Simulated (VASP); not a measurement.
Set up this calculation in VASP 6.6.1, as the native input.

| Quantity | Value |
| --- | --- |
| Task | single point |
| Functional | PBE |
| Potentials or basis | VASP PAW PBE potentials, release 64 (Si, B, Mo_sv) |
| Cutoff | 520 eV |
| k mesh | 12 × 12 × 12 |
| Occupations | gaussian, width 0.1 eV |
| Spin | no spin polarisation |
| Dipole correction | no |
| Further INCAR settings | ALGO = Normal; EDIFF = 1e-06; NBANDS = 24 |

The structure of SiB4Mo lies in POSCAR:

```
SiB4Mo
1.0
    0.0000000000      2.9515970727      2.9515970727
    2.9515970727      0.0000000000      2.9515970727
    2.9515970727      2.9515970727      0.0000000000
Si B Mo
1 4 1
Direct
    0.0000000000      0.0000000000      0.0000000000
    0.6121007671      0.6121007671      0.1636976988
    0.6121007671      0.1636976988      0.6121007671
    0.1636976988      0.6121007671      0.6121007671
    0.6121007671      0.6121007671      0.6121007671
    0.2500000000      0.2500000000      0.2500000000
```

The cell was generated, and may not be a known phase.

One way to write it, as run:

INCAR

```
PREC     = Accurate       # precision mode
ENCUT    = 520            # plane-wave cutoff, eV
EDIFF    = 1E-6           # SCF threshold, eV
ISMEAR   = 0              # smearing method
SIGMA    = 0.1            # smearing width, eV
LREAL    = False          # projectors in reciprocal space
LASPH    = True           # aspherical terms in the spheres
NELM     = 100            # most SCF steps
ALGO     = Normal         # electronic algorithm
ISIF     = 2              # what is computed and relaxed
LWAVE    = False          # write WAVECAR
LCHARG   = False          # write CHGCAR
GGA      = PE             # functional
NBANDS   = 24             # bands
```

KPOINTS

```
regular mesh
0
Gamma
  12 12 12
```

Potentials or basis: VASP PAW PBE potentials, release 64 (Si, B, Mo_sv).

Launch:

```sh
$ cat potpaw_PBE.64/Si/POTCAR potpaw_PBE.64/B/POTCAR potpaw_PBE.64/Mo_sv/POTCAR > POTCAR
$ mpirun -np 1 vasp_std > vasp.out
```

It gave:

* Pressure: 0.2 GPa
* Largest force: 0.009 eV/Å
* Band gap on the k mesh: zero (bands 15 and 16 overlap by 0.60 eV)

Run time: 120 s on 1 thread of Intel Xeon 8481C, with other jobs on the host, peak memory 0.23 GiB.
